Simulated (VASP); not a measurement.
A run of VASP 6.6.1 is set up as follows.

Contents of POSCAR:

```
TaRu19
1.0
    5.3917944966      0.0000000000      0.0000000000
   -2.6958972483      4.6694310060      0.0000000000
    0.0000000000      0.0000000000     20.5186344025
Ru Ta
19 1
Direct
    0.1666666667      0.3333333333      0.2942557077
    0.1649035579      0.8324517790      0.2935492604
    0.6675482210      0.3350964421      0.2935492604
    0.6675482210      0.8324517790      0.2935492604
    0.3345160498      0.1654839502      0.3926034871
    0.3345160498      0.6690320995      0.3926034871
    0.8309679005      0.1654839502      0.3926034871
    0.8333333333      0.6666666667      0.3950250651
    0.1636324369      0.8318162184      0.4999999985
    0.6681837816      0.3363675631      0.4999999985
    0.6681837816      0.8318162184      0.4999999985
    0.3345160640      0.1654839360      0.6073965086
    0.3345160640      0.6690321280      0.6073965086
    0.8309678720      0.1654839360      0.6073965086
    0.8333333333      0.6666666667      0.6049749367
    0.1666666667      0.3333333333      0.7057442900
    0.1649035486      0.8324517743      0.7064507427
    0.6675482257      0.3350964514      0.7064507427
    0.6675482257      0.8324517743      0.7064507427
    0.1666666667      0.3333333333      0.5000000086
```

File INCAR.step1:

```
SYSTEM = TaRu19
ALGO     = Normal         ! electronic algorithm
DIPOL    = 0.5 0.5 0.500
EDIFF    = 1E-5           ! SCF threshold, eV
ENCUT    = 440            ! plane-wave cutoff, eV
GGA      = PE             ! functional
GGA_COMPAT= .False.      
IDIPOL   = 3            
ISMEAR   = 1              ! smearing method
LASPH    = .True.         ! aspherical terms in the spheres
LCHARG   = .False.        ! write CHGCAR
LDIPOL   = .True.       
LREAL    = .False.        ! projectors in reciprocal space
LWAVE    = .True.         ! write WAVECAR
NBANDS   = 154            ! bands
NELM     = 120            ! most SCF steps
NELMDL   = -8           
PREC     = Accurate       ! precision mode
SIGMA    = 0.1            ! smearing width, eV
```

INCAR.step2

```
SYSTEM = TaRu19
ALGO     = Normal         ! electronic algorithm
BPARAM   = 11.95        
CPARAM   = 0.0093       
DIPOL    = 0.5 0.5 0.500
EDIFF    = 1E-6           ! SCF threshold, eV
ENCUT    = 440            ! plane-wave cutoff, eV
GGA_COMPAT= .False.      
IDIPOL   = 3            
ISIF     = 2              ! what is computed and relaxed
ISMEAR   = 1              ! smearing method
ISTART   = 1            
IVDW_NL  = 2            
LASPH    = .True.         ! aspherical terms in the spheres
LCHARG   = .False.        ! write CHGCAR
LDIPOL   = .True.       
LMIXTAU  = .True.       
LREAL    = .False.        ! projectors in reciprocal space
LUSE_VDW = .True.       
LWAVE    = .False.        ! write WAVECAR
METAGGA  = R2SCAN         ! meta-GGA
NBANDS   = 154            ! bands
NELM     = 120            ! most SCF steps
PREC     = Accurate       ! precision mode
SIGMA    = 0.1            ! smearing width, eV
```

Contents of KPOINTS:

```
k-points
0
Gamma
  6 6 1
  0 0 0
```

Potentials or basis: VASP PAW PBE potentials, release 64 (Ru_pv, Ta_pv).

Run with:

```bash
$ cat potpaw_PBE.64/Ru_pv/POTCAR potpaw_PBE.64/Ta_pv/POTCAR > POTCAR
$ cp INCAR.step1 INCAR
$ mpirun -np 1 vasp_std > vasp.out
$ cp INCAR.step2 INCAR
$ mpirun -np 1 vasp_std > vasp.out
```

(1) What does it give for the largest force?

(2) Estimate the band gap on the k mesh.

Answers

(1) 0.103 eV/Å.

(2) zero (an odd number of electrons rules out a gap without spin polarisation).

Caveat: the PAW data sets were made with another functional, which shifts forces and pressure a little; spin-orbit coupling is left out, which moves the levels of the heavy elements.

Run time: the VASP run behind this (20 atoms in its input) took 69 min (wall time) on one MPI rank of AMD EPYC 7R13 (Zen 3). The host was shared with other jobs, which can slow a run.
